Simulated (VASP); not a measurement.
# PbF2 in VASP: notebook

Runs on PbF2. Level: PBE+D3(BJ). Tasks: single point.

All numbers are computed with VASP 6.6.1; they aren't measurements. Logs are shortened: lines on timing, memory, paths and dates and some standing lists are left out, and cuts for length are marked.

### 1 The cell of the first run

The cell holds a slab with vacuum, 3 atoms: a = 2.744 Å, b = 2.744 Å, c = 20.327 Å, α = 90.00°, β = 90.00°, γ = 120.00°.

### 2 Single point, PBE+D3(BJ)

Contents of INCAR:

```
SYSTEM = PbF2
PREC = Accurate
ENCUT = 520
EDIFF = 1E-6
ISMEAR = 0
SIGMA = 0.05
LREAL = .False.
LASPH = .True.
NELM = 120
ALGO = Normal
ISIF = 2
LWAVE = .False.
LCHARG = .False.
LDIPOL = .True.
IDIPOL = 3
DIPOL = 0.5 0.5 0.500
GGA = PE
IVDW = 12
NBANDS = 21
GGA_COMPAT = .False.
NELMDL = -8
```

Contents of KPOINTS:

```
regular mesh
0
Gamma
  15 15 1
  0 0 0
```

Contents of POSCAR:

```
PbF2
1.0
    2.7436041600      0.0000000000      0.0000000000
   -1.3718020800      2.3760309000      0.0000000000
    0.0000000000      0.0000000000     20.3270183438
Pb F
1 2
Direct
    0.0000000000      0.0000000000      0.5000000000
    0.3333333300      0.6666666700      0.5572395396
    0.6666666700      0.3333333300      0.4427604604
```

Potentials or basis: VASP PAW PBE potentials, release 64 (Pb_d, F).

Launch:

```bash
cat potpaw_PBE.64/Pb_d/POTCAR potpaw_PBE.64/F/POTCAR > POTCAR
mpirun -np 1 vasp_std > vasp.out
```

OUTCAR:

```text
SYSTEM = PbF2
   PREC = Accurate
   ENCUT = 520
   EDIFF = 1E-6
   ISMEAR = 0
   LREAL = .False.
   LASPH = .True.
   NELM = 120
   ISIF = 2
   GGA = PE
   IVDW = 12
   NELMDL = -8
 IVDW          = 12

 ion  position               nearest neighbor table
   1  0.000  0.000  0.500-   2 1.97   3 1.97   2 1.97   3 1.97   3 1.97   2 1.97
   2  0.333  0.667  0.557-   1 1.97   1 1.97   1 1.97
   3  0.667  0.333  0.443-   1 1.97   1 1.97   1 1.97

  LATTYP: Found a hexagonal cell.
 ALAT       =     2.7436041600
 C/A-ratio  =     7.4088742976

  Lattice vectors:

 A1 = (   2.7436041600,   0.0000000000,   0.0000000000)
 A2 = (  -1.3718020800,   2.3760309000,   0.0000000000)
 A3 = (   0.0000000000,   0.0000000000,  20.3270183438)

Analysis of symmetry for initial positions (statically):
=====================================================================
 Subroutine PRICEL returns:
 Original cell was already a primitive cell.

 Routine SETGRP: Setting up the symmetry group for a
 hexagonal supercell.

 Subroutine GETGRP returns: Found 12 space group operations
 (whereof 12 operations were pure point group operations)
 out of a pool of 24 trial point group operations.

The static configuration has the point symmetry D_3d.

Analysis of symmetry for dynamics (positions and initial velocities):
=====================================================================
 Subroutine PRICEL returns:
 Original cell was already a primitive cell.

 Routine SETGRP: Setting up the symmetry group for a
 hexagonal supercell.

 Subroutine GETGRP returns: Found 12 space group operations
 (whereof 12 operations were pure point group operations)
 out of a pool of 24 trial point group operations.

The dynamic configuration has the point symmetry D_3d.

 Subroutine INISYM returns: Found 12 space group operations
 (whereof 12 operations are pure point group operations),
 and found     1 'primitive' translations

----------------------------------------------------------------------------------------

                                     Primitive cell

  volume of cell :     132.5096

  direct lattice vectors                    reciprocal lattice vectors
     2.743604160  0.000000000  0.000000000     0.364484066  0.210434974  0.000000000
    -1.371802080  2.376030900  0.000000000     0.000000000  0.420869947  0.000000000
     0.000000000  0.000000000 20.327018344     0.000000000  0.000000000  0.049195607

  length of vectors
     2.743604160  2.743604160 20.327018344     0.420869947  0.420869947  0.049195607

  position of ions in fractional coordinates (direct lattice)
     0.000000000  0.000000000  0.500000000
     0.333333330  0.666666670  0.557239540
     0.666666670  0.333333330  0.442760460

  ion indices of the primitive-cell ions
   primitive index   ion index
                 1           1
                 2           2
                 3           3

----------------------------------------------------------------------------------------

 KPOINTS: regular mesh

Automatic generation of k-mesh.
 Grid dimensions read from file:
 generate k-points for:   15   15    1

 Generating k-lattice:

  Cartesian coordinates                     Fractional coordinates (reciprocal lattice)
     0.024298938  0.014028998  0.000000000     0.066666667 -0.000000000  0.000000000
     0.000000000  0.028057996  0.000000000     0.000000000  0.066666667  0.000000000
     0.000000000  0.000000000  0.049195607     0.000000000  0.000000000  1.000000000

  Length of vectors
     0.028057996  0.028057996  0.049195607

  Shift w.r.t. Gamma in fractional coordinates (k-lattice)
     0.000000000  0.000000000  0.000000000

 Subroutine IBZKPT returns following result:
 ===========================================

 Found     27 irreducible k-points:

 Following reciprocal coordinates:
            Coordinates               Weight
  0.000000  0.000000  0.000000      1.000000
  0.066667 -0.000000  0.000000      6.000000
  0.133333 -0.000000  0.000000      6.000000
  0.200000 -0.000000  0.000000      6.000000
  0.266667 -0.000000  0.000000      6.000000
  0.333333 -0.000000  0.000000      6.000000
[... 16 lines left out ...]
  0.333333  0.200000  0.000000     12.000000
  0.400000  0.200000  0.000000      6.000000
 [... further k-points ...]
   k-points           NKPTS =     27   k-points in BZ     NKDIM =     27   number of bands    NBANDS=     21
   number of dos      NEDOS =    301   number of ions     NIONS =      3
   total plane-waves  NPLWV =  64000
   dimension x,y,z NGX =    20 NGY =   20 NGZ =  160
   dimension x,y,z NGXF=    40 NGYF=   40 NGZF=  320
   ions per type =               1   2
   NGX,Y,Z   is equivalent  to a cutoff of  12.12, 12.12, 13.09 a.u.
   NGXF,Y,Z  is equivalent  to a cutoff of  24.24, 24.24, 26.17 a.u.
 SYSTEM =  PbF2
   PREC   = accura    normal or accurate (medium, high low for compatibility)
   ISTART =      0    job   : 0-new  1-cont  2-samecut
   ICHARG =      2    charge: 1-file 2-atom 10-const
   ISPIN  =      1    spin polarized calculation?
   LNONCOLLINEAR =      F non collinear calculations
   LSORBIT =      F    spin-orbit coupling
   LASPH  =      T    aspherical Exc in radial PAW
   ENCUT  =  520.0 eV  38.22 Ry    6.18 a.u.   5.10  5.10 37.79*2*pi/ulx,y,z
   NELM   =    120;   NELMIN=  2; NELMDL= -8     # of ELM steps
   EDIFF  = 0.1E-05   stopping-criterion for ELM
   LREAL  =      F    real-space projection
   EDIFFG = 0.1E-04   stopping-criterion for IOM
   NSW    =      0    number of steps for IOM
   IBRION =     -1    ionic relax: 0-MD 1-quasi-New 2-CG
   NFREE  =      0    steps in history (QN), initial steepest desc. (CG)
   ISIF   =      2    stress and relaxation
   ISYM   =      2    0-nonsym 1-usesym 2-fastsym
   POTIM  = 0.5000    time-step for ionic-motion
   TEBEG  =    0.0;   TEEND  =   0.0 temperature during run
   PSTRESS=    0.0 pullay stress
   NELECT =      28.0000    total number of electrons
   NUPDOWN=      -1.0000    fix difference up-down
   EMIN   =  10.00;   EMAX   =-10.00  energy-range for DOS
   EFERMI =   0.00;   METHOD = LEGACY
   ISMEAR =     0;   SIGMA  =   0.05  broadening in eV -4-tet -1-fermi 0-gaus
   EFERMI_NEDOS =   21; number of points for ismear=-14 and -15
   IALGO  =     38    algorithm
   IMIX   =      4    mixing-type and parameters
     AMIX     =   0.40;   BMIX     =  1.00
     AMIX_MAG =   1.60;   BMIX_MAG =  1.00
  volume/ion in A,a.u.               =      44.17       298.07
  Fermi-wavevector in a.u.,A,eV,Ry     =   0.975091  1.842655 12.936450  0.950802
  Thomas-Fermi vector in A             =   2.105603
   LORBIT       =      0    0 simple, 1 ext, 2 COOP (PROOUT), +10 PAW based schemes
   GGA     = PE    functional components
   LHFCALC =     F    Hartree Fock is set to
   AEXX    =    0.0000 exact exchange contribution
   IVDW    =    12    specifies the selected vdW correction
   LEPSILON=     F    determine dielectric tensor
   LRPA    =     F    only Hartree local field effects (RPA)
 non-spin polarized calculation
 Gauss-broadening in eV      SIGMA  =   0.05
  energy-cutoff  :      520.00
  volume of cell :      132.51
 maximum number of plane-waves:      3590
   NGX = 11   NGY = 11   NGZ = 75

 dipolmoment           0.000000      0.000000      0.000000 electrons x Angstroem

 number of electron      27.9999993 magnetization

 dipolmoment           0.000000      0.000000     -0.000000 electrons x Angstroem

 Free energy of the ion-electron system (eV)
  ---------------------------------------------------
  ext. energy  EPLUGINS =         0.00000000
  ---------------------------------------------------
  free energy    TOTEN  =        -1.01670005 eV

  energy without entropy =       -1.01577064  energy(sigma->0) =       -1.01623534

 E-fermi :   1.2852     XC(G=0):  -3.2997

 val. band max:        1.2131812625   @ k =   0.3333   0.2667   0.0000
 cond. band min:       1.2968946162   @ k =   0.4667   0.0667   0.0000
 fundamental gap:      0.0837133537
 Fermi energy:         1.2851596094

 k-point     1 :       0.0000    0.0000    0.0000
  band No.  band energies     occupation
      1     -29.5662      2.00000
      2     -28.1026      2.00000
      3     -19.8602      2.00000
      4     -19.7478      2.00000
      5     -19.7478      2.00000
      6     -18.1528      2.00000
[... 13 lines left out ...]
     20       5.6566      0.00000
     21       6.9425      0.00000

 k-point     2 :       0.0667   -0.0000    0.0000
  band No.  band energies     occupation
      1     -29.5081      2.00000
      2     -28.1302      2.00000
      3     -19.8047      2.00000
      4     -19.7166      2.00000
      5     -19.6789      2.00000
      6     -18.1745      2.00000
[... 13 lines left out ...]
     20       5.7606      0.00000
     21       7.0576      0.00000

 k-point     3 :       0.1333   -0.0000    0.0000
  band No.  band energies     occupation
      1     -29.3439      2.00000
      2     -28.2055      2.00000
      3     -19.7663      2.00000
      4     -19.5155      2.00000
      5     -19.4843      2.00000
      6     -18.2293      2.00000
[... 13 lines left out ...]
     20       6.0727      0.00000
     21       7.3942      0.00000
[... 457 lines left out ...]
 k-point    23 :       0.3333    0.2000    0.0000
  band No.  band energies     occupation
      1     -28.6138      2.00000
      2     -28.1766      2.00000
      3     -19.6241      2.00000
      4     -18.8419      2.00000
      5     -18.3689      2.00000
      6     -17.8744      2.00000
[... 13 lines left out ...]
     20       9.5003      0.00000
     21      10.2539      0.00000

 k-point    24 :       0.4000    0.2000    0.0000
  band No.  band energies     occupation
      1     -28.6287      2.00000
      2     -28.1279      2.00000
      3     -19.6499      2.00000
      4     -18.8202      2.00000
      5     -18.2634      2.00000
      6     -17.8915      2.00000
[... 13 lines left out ...]
     20       9.9069      0.00000
     21      10.7256      0.00000

 [... further k-points ...]

------------------------ aborting loop because EDIFF is reached ----------------------------------------

 vacuum level on the upper side and lower side of the slab       (xc-potential included)        -0.151        -0.151

 Edisp (eV)   -0.47555

 E8    (eV) :    -0.2137

  FORCE on cell =-STRESS in cart. coord.  units (eV):
  Direction    XX          YY          ZZ          XY          YZ          ZX
  --------------------------------------------------------------------------------------
  -------------------------------------------------------------------------------------
  Total      44.46375    44.46375    37.48345     0.00000     0.00000     0.00000
  in kB     537.61267   537.61267   453.21361     0.00000     0.00000     0.00000
  external pressure =      509.48 kB  Pullay stress =        0.00 kB

 VOLUME and BASIS-vectors are now :
 -----------------------------------------------------------------------------
  energy-cutoff  :      520.00
  volume of cell :      132.51
      direct lattice vectors                 reciprocal lattice vectors
     2.743604160  0.000000000  0.000000000     0.364484066  0.210434974  0.000000000
    -1.371802080  2.376030900  0.000000000     0.000000000  0.420869947  0.000000000
     0.000000000  0.000000000 20.327018344     0.000000000  0.000000000  0.049195607

 POSITION                                       TOTAL-FORCE (eV/Angst)
 -----------------------------------------------------------------------------------
      0.00000      0.00000     10.16351         0.000000      0.000000      0.000000
     -0.00000      1.58402     11.32702        -0.000000      0.000000     16.163045
      1.37180      0.79201      9.00000         0.000000      0.000000    -16.163045
 -----------------------------------------------------------------------------------
    total drift:                               -0.000000      0.000000     -0.000000

  FREE ENERGIE OF THE ION-ELECTRON SYSTEM (eV)
  ---------------------------------------------------
  free  energy   TOTEN  =        -1.4922476276 eV

  energy  without entropy=       -1.4913182268  energy(sigma->0) =       -1.49178293

 vacuum level on the upper side and lower side of the slab         3.421         3.421
```

Wall time 1.8 min (1 thread of Intel Xeon (Emerald Rapids), shared host); peak memory 0.28 GiB.

What came out:

| Property | Result |
| --- | --- |
| Free energy | -1.4922 eV |
| Largest force | 16.163 eV/Å |
| Band gap on the k mesh | zero (bands 14 and 15 overlap by 0.11 eV) |
| Dispersion energy per atom | -0.159 eV |

Forces on the atoms (eV/Å):
```
Pb    0.000   0.000   0.000
F     0.000   0.000  16.163
F     0.000   0.000 -16.163
```

Levels at points of the mesh, in eV from the Fermi level:
```csv
k point,band 10,band 11,band 12,band 13,band 14,band 15,band 16,band 17,band 18,band 19
"(0.00, 0.00, 0.00)",-9.54,-9.54,-7.69,-7.69,-4.88,0.17,1.84,2.03,2.58,3.44
```

Caveat: spin-orbit coupling is left out, which moves the levels of the heavy elements.

### 3 Single point, PBE+D3(BJ)

This run uses another cell than the first one.

Contents of INCAR:

```
SYSTEM = PbF2
PREC     = Accurate       ! precision mode
ENCUT    = 520            ! plane-wave cutoff, eV
EDIFF    = 1E-6           ! SCF threshold, eV
ISMEAR   = 0              ! smearing method
SIGMA    = 0.05           ! smearing width, eV
LREAL    = .FALSE.        ! projectors in reciprocal space
LASPH    = .TRUE.         ! aspherical terms in the spheres
NELM     = 120            ! most SCF steps
ALGO     = Normal         ! electronic algorithm
ISIF     = 2              ! what is computed and relaxed
LWAVE    = .FALSE.        ! write WAVECAR
LCHARG   = .FALSE.        ! write CHGCAR
LDIPOL   = .TRUE.       
IDIPOL   = 3            
DIPOL    = 0.5 0.5 0.500
GGA      = PE             ! functional
IVDW     = 12             ! dispersion correction
NBANDS   = 21             ! bands
GGA_COMPAT= .FALSE.      
NELMDL   = -8
```

Contents of KPOINTS:

```
Automatic mesh
0
G
  15 15 1
  0 0 0
```

Contents of POSCAR:

```
PbF2
1.0
    3.9680708121      0.0000000000      0.0000000000
   -1.9840354060      3.4364501273      0.0000000000
    0.0000000000      0.0000000000     20.3270183438
Pb F
1 2
Direct
    0.0000000000      0.0000000000      0.4999992495
    0.3333333333      0.6666666667      0.5494663998
    0.6666666667      0.3333333333      0.4505343507
```

Potentials or basis: VASP PAW PBE potentials, release 64 (Pb_d, F).

Launch:

```bash
cat potpaw_PBE.64/Pb_d/POTCAR potpaw_PBE.64/F/POTCAR > POTCAR
mpirun -np 1 vasp_std > vasp.out
```

OUTCAR:

```text
SYSTEM = PbF2
   PREC = Accurate
   ENCUT = 520
   EDIFF = 1E-6
   ISMEAR = 0
   LREAL = .FALSE.
   LASPH = .TRUE.
   NELM = 120
   ISIF = 2
   GGA = PE
   IVDW = 12
   NELMDL = -8
 IVDW          = 12

 ion  position               nearest neighbor table
   1  0.000  0.000  0.500-   3 2.50   3 2.50   3 2.50   2 2.50   2 2.50   2 2.50
   2  0.333  0.667  0.549-   1 2.50   1 2.50   1 2.50
   3  0.667  0.333  0.451-   1 2.50   1 2.50   1 2.50

  LATTYP: Found a hexagonal cell.
 ALAT       =     3.9680708121
 C/A-ratio  =     5.1226450601

  Lattice vectors:

 A1 = (   3.9680708121,   0.0000000000,   0.0000000000)
 A2 = (  -1.9840354060,   3.4364501273,   0.0000000000)
 A3 = (   0.0000000000,   0.0000000000,  20.3270183438)

Analysis of symmetry for initial positions (statically):
=====================================================================
 Subroutine PRICEL returns:
 Original cell was already a primitive cell.

 Routine SETGRP: Setting up the symmetry group for a
 hexagonal supercell.

 Subroutine GETGRP returns: Found 12 space group operations
 (whereof 12 operations were pure point group operations)
[... 175 lines left out ...]
 fundamental gap:      3.4541089463
 Fermi energy:        -5.0158455589

 k-point     1 :       0.0000    0.0000    0.0000
  band No.  band energies     occupation
      1     -26.1922      2.00000
      2     -25.8581      2.00000
      3     -20.1639      2.00000
      4     -20.1170      2.00000
      5     -20.1170      2.00000
      6     -20.0795      2.00000
[... 565 lines left out ...]
     20       4.8337      0.00000
     21       5.1554      0.00000

 [... further k-points ...]

------------------------ aborting loop because EDIFF is reached ----------------------------------------

 vacuum level on the upper side and lower side of the slab       (xc-potential included)        -0.136        -0.137

 Edisp (eV)   -0.22193

 E8    (eV) :    -0.0997

  FORCE on cell =-STRESS in cart. coord.  units (eV):
  Direction    XX          YY          ZZ          XY          YZ          ZX
  --------------------------------------------------------------------------------------
  -------------------------------------------------------------------------------------
  Total      -0.05352    -0.05352    -0.08874    -0.00000    -0.00000     0.00000
  in kB      -0.30935    -0.30935    -0.51292    -0.00000    -0.00000     0.00000
  external pressure =       -0.38 kB  Pullay stress =        0.00 kB

 VOLUME and BASIS-vectors are now :
 -----------------------------------------------------------------------------
  energy-cutoff  :      520.00
  volume of cell :      277.18
      direct lattice vectors                 reciprocal lattice vectors
     3.968070812  0.000000000  0.000000000     0.252011632  0.145498983  0.000000000
    -1.984035406  3.436450127  0.000000000     0.000000000  0.290997967  0.000000000
     0.000000000  0.000000000 20.327018344     0.000000000  0.000000000  0.049195607

 POSITION                                       TOTAL-FORCE (eV/Angst)
 -----------------------------------------------------------------------------------
      0.00000      0.00000     10.16349        -0.000000      0.000000      0.000000
     -0.00000      2.29097     11.16901         0.000000      0.000000      0.006084
      1.98404      1.14548      9.15802        -0.000000     -0.000000     -0.006084
 -----------------------------------------------------------------------------------
    total drift:                                0.000000      0.000000     -0.010831

  FREE ENERGIE OF THE ION-ELECTRON SYSTEM (eV)
  ---------------------------------------------------
  free  energy   TOTEN  =       -14.1567175228 eV

  energy  without entropy=      -14.1567175228  energy(sigma->0) =      -14.15671752

 vacuum level on the upper side and lower side of the slab         1.626         1.625
```

OSZICAR:

```text
N       E                     dE             d eps       ncg     rms          rms(c)
DAV:   1     0.306877716325E+03    0.30688E+03   -0.11355E+04  1190   0.103E+03
DAV:   2     0.268784051067E+02   -0.28000E+03   -0.26916E+03  1536   0.295E+02
DAV:   3    -0.148624409870E+02   -0.41741E+02   -0.41484E+02  1382   0.137E+02
[... 16 lines left out ...]
DAV:  20    -0.139347788818E+02   -0.11553E-04   -0.43113E-07  1078   0.361E-03    0.482E-04
DAV:  21    -0.139347814501E+02   -0.25683E-05   -0.80442E-08  1115   0.198E-03    0.203E-04
DAV:  22    -0.139347831422E+02   -0.16921E-05   -0.31548E-08  1184   0.812E-04    0.119E-04
DAV:  23    -0.139347846500E+02   -0.15078E-05   -0.27663E-08  1160   0.757E-04    0.172E-04
DAV:  24    -0.139347851589E+02   -0.50892E-06   -0.83267E-09  1041   0.516E-04
   1 F= -.14156718E+02 E0= -.14156718E+02  d E =-.803562E-16
```

Wall time 4.6 min (1 thread of Intel Xeon (Emerald Rapids), shared host); peak memory 0.47 GiB.

Results:

| Quantity | Value |
| --- | --- |
| Free energy | -14.1567 eV |
| Largest force | 0.006 eV/Å |
| Band gap on the k mesh | 3.45 eV (least direct gap 4.68 eV) |
| Dispersion energy per atom | -0.074 eV |

Forces on the atoms (eV/Å):
```
Pb   0.000  0.000  0.000
F    0.000  0.000  0.006
F    0.000  0.000 -0.006
```

Caveat: spin-orbit coupling is left out, which moves the levels of the heavy elements.

The gap in the log of VASP goes by the Fermi energy; the results here count the filled bands.